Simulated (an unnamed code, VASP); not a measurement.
## One calculation of YWF3, two programs

File INCAR:

```
PREC     = Accurate       # precision mode
ENCUT    = 600            # plane-wave cutoff, eV
EDIFF    = 1E-6           # SCF threshold, eV
ISMEAR   = 0              # smearing method
SIGMA    = 0.1            # smearing width, eV
LREAL    = F              # projectors in reciprocal space
LASPH    = T              # aspherical terms in the spheres
NELM     = 100            # most SCF steps
ALGO     = Normal         # electronic algorithm
ISIF     = 3              # what is computed and relaxed
LWAVE    = F              # write WAVECAR
LCHARG   = F              # write CHGCAR
GGA      = PE             # functional
IBRION   = 2              # ionic algorithm
NSW      = 100            # ionic steps
EDIFFG   = -0.01          # ionic threshold
```

The input KPOINTS:

```
regular mesh
0
Gamma
  10 10 10
```

Contents of POSCAR:

```
YWF3
1.0
    4.2902771392      0.0000000000      0.0000000000
    0.0000000000      4.2902771392      0.0000000000
    0.0000000000      0.0000000000      4.2902771392
Y W F
1 1 3
Direct
    0.0000000000      0.0000000000      0.0000000000
    0.5000000000      0.5000000000      0.5000000000
    0.5000000000      0.5000000000      0.0000000000
    0.0000000000      0.5000000000      0.5000000000
    0.5000000000      0.0000000000      0.5000000000
```

Input for the unnamed code:

```yaml
crystal:
  lattice:
    - [4.2902771392, 0.0, 0.0]
    - [0.0, 4.2902771392, 0.0]
    - [0.0, 0.0, 4.2902771392]
  atoms:
    - { symbol: "Y", position: [0.0, 0.0, 0.0] }
    - { symbol: W, position: [0.5, 0.5, 0.5] }
    - { symbol: F, position: [0.5, 0.5, 0.0] }
    - { symbol: F, position: [0.0, 0.5, 0.5] }
    - { symbol: F, position: [0.5, 0.0, 0.5] }
basis:
  ecutwfc: 420
kpoints:
  mp_grid: { grid: [10, 10, 10] }
hamiltonian:
  xc: pbe
scf:
  occupations: { method: gaussian, width: 0.1 }
output:
  forces: true
  stress: true
  eigenvalues: true
  write_density: true
  write_potential: true
  elf: true
  volumetric_format: npy
relax:
  adjacent_minimum: "off"
  f_tol: 0.01
  max_steps: 80
  cell: { stress_tol: 0.05 }
```

Change from the starting cell: species swapped into the NaWO3 type (Pm-3m, No. 221).

Alike in both runs: task relaxation of cell and atoms; functional PBE; k mesh 10 × 10 × 10; occupations gaussian, width 0.1 eV; no spin polarisation.

```csv
,VASP,unnamed code
version,VASP 6.6.1,unnamed code
potentials or method,"VASP PAW PBE potentials, release 64 (Y_sv, W_sv, F), cutoff 600 eV","scalar-relativistic, plane waves, PAW"
valence electrons in the cell,46,46
```

```tsv
	VASP	unnamed code	unnamed code less VASP
gap on the k mesh at the Fermi level, each at its own relaxed structure (eV)	none	none	-
relaxed volume (Å³/atom)	15.95	15.89	-0.053
relaxed cell length with the largest relative difference (Å)	4.304	4.299	-0.0047
```

A gap of «none» marks a metal or a gap that the smearing closes.

Spin-orbit coupling is off throughout.

Cost of the runs:

|  | unnamed code | VASP |
| --- | --- | --- |
| wall time | 20 s | not given |
| run on | 1 thread | 1 core |
| processor | Arm Neoverse V2 | AMD EPYC 9R45 (Zen 5) |
| launch command | `dft run input.yaml --threads 1 --pin off --max-ram 2048MiB --backend cpu --events-out ev --progress --plain --runs-dir out` | `mpirun -np 1 vasp_std > vasp.out` |

Each time is that of a single run on a host shared with other jobs, which can slow it. The unnamed code's time covers its whole relaxation, of 3 steps. The unnamed code was a development build. These times show the scale of the cost.
